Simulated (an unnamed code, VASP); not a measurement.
Te2Mo: VASP beside the unnamed code

```
Te Mo
1.0
     6.31953    0.00000    0.00522
     0.00000    3.37201    0.00000
    -0.05559    0.00000   36.13382
Te Mo
4 2
Direct
  0.07699 0.75000 0.44313
  0.92301 0.25000 0.55687
  0.56742 0.25000 0.45902
  0.43258 0.75000 0.54098
  0.81760 0.75000 0.50234
  0.18240 0.25000 0.49766
```

Alike in both runs: functional PBEsol; k mesh 6 × 10 × 1; occupations gaussian, width 0.1 eV; no spin polarisation.

The unnamed code relaxed the structure, and its values are those at the end. VASP's run is a single point on that final structure, the one shown.

```csv
,VASP,unnamed code
version,VASP 6.6.1,unnamed code
potentials or method,"VASP PAW PBE potentials, release 64 (Te, Mo_sv)","scalar-relativistic, plane waves, PAW"
plane-wave cutoff (eV),520,420
valence electrons in the cell,52,92
```

The unnamed code gave:

* gap on the k mesh at the Fermi level (eV): none
* rms of the force components (eV/Å): 0.003

**Question.** What did VASP give for the same quantities?

**Answer.** gap on the k mesh at the Fermi level (eV): none; rms of the force components (eV/Å): 0.013.

VASP's potentials were made for PBE, not for PBEsol. A gap of «none» marks a metal or a gap that the smearing closes. With one functional, cell and mesh, what is left measures potentials, basis and numerics. VASP's potentials hold 52 valence electrons a cell and the unnamed code's 92, so a difference there can come from the potentials and not from the codes.

Neither program's run includes spin-orbit coupling.

How long it took:

- unnamed code: 275 s of wall time on 2 threads of an Arm Neoverse V1, started by `dft run input.yaml --threads 2 --pin off --max-ram 5120MiB --backend cpu --events-out ev --progress --plain --runs-dir out`.

Each run was timed once on a host shared with other jobs, which can slow it. The unnamed code's time covers its whole relaxation, of 8 steps. The unnamed code was a development build. These times show the scale of the cost.
